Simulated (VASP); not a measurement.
The system is P.

```
P
1.0
     3.20696    0.00000    0.00000
     0.00000    3.20696    0.00000
     0.00000    0.00000   13.83034
P
6
Direct
  0.00000 0.50000 0.35768
  0.50000 0.00000 0.14232
  0.00000 0.50000 0.64232
  0.50000 0.00000 0.85768
  0.00000 0.00000 0.75000
  0.00000 0.00000 0.25000
```

The cell was generated, and may not be a known phase.

| Item | Value |
| --- | --- |
| Program | VASP 6.6.1 |
| Task | relaxation of cell and atoms |
| Functional | PBE |
| Potentials or basis | VASP PAW PBE potentials, release 64 (P) |
| Cutoff | 600 eV |
| k mesh | 12 × 12 × 4 |
| Occupations | gaussian, width 0.1 eV |
| Spin | no spin polarisation |

At the start: pressure -0.2 GPa; volume 23.71 Å³/atom.

Problem. Where does the relaxation end?

Solution. Over 16 steps the energy falls by 2.6 meV/atom and the volume is 25.25 Å³/atom (+6.5 %); space group P4_2/mmc (No. 131, to 0.1 Å) before and after.

The path:
```
step  energy change (eV)  largest force (eV/Å)  pressure (GPa)  volume (Å³)
   1              0.0000                0.0848           -0.25       142.24
   2             -0.0012                0.0115            0.29       141.49
   3             -0.0013                0.0070            0.18       141.63
   4             -0.0024                0.0427            0.17       141.79
   5             -0.0028                0.0786            0.16       141.95
   6             -0.0037                0.0756            0.15       142.24
   7             -0.0060                0.0616            0.13       143.12
   8             -0.0098                0.0325            0.11       144.87
   9             -0.0137                0.0427            0.11       148.40
  10             -0.0141                0.0721            0.13       149.80
  11             -0.0151                0.0082           -0.06       150.75
  12             -0.0152                0.0233           -0.15       151.22
  13             -0.0154                0.0233           -0.09       151.32
  14             -0.0156                0.0230           -0.01       151.47
  15             -0.0156                0.0023            0.06       151.49
  16             -0.0156                0.0006            0.06       151.49
```

Final structure:
```yaml
crystal:
  lattice:
    - [3.19835, 0.00000, 0.00000]
    - [0.00000, 3.19835, 0.00000]
    - [0.00000, 0.00000, 14.80875]
  atoms:
    - { symbol: P, position: [0.00000, 0.50000, 0.35039] }
    - { symbol: P, position: [0.50000, 0.00000, 0.14961] }
    - { symbol: P, position: [0.00000, 0.50000, 0.64961] }
    - { symbol: P, position: [0.50000, 0.00000, 0.85039] }
    - { symbol: P, position: [0.00000, 0.00000, 0.75000] }
    - { symbol: P, position: [0.00000, 0.00000, 0.25000] }
```

Caveat: this functional lacks dispersion, which binds layers or chains, so the pressure and a relaxed spacing across them are unreliable.

Cost: the PBE cell relaxation behind this (6 atoms in its input) took 32 min (wall time) on one MPI rank of virtual AMD Turin. Command: `mpirun -np 1 vasp_std > vasp.out`. The host was shared with other jobs, which can slow a run.
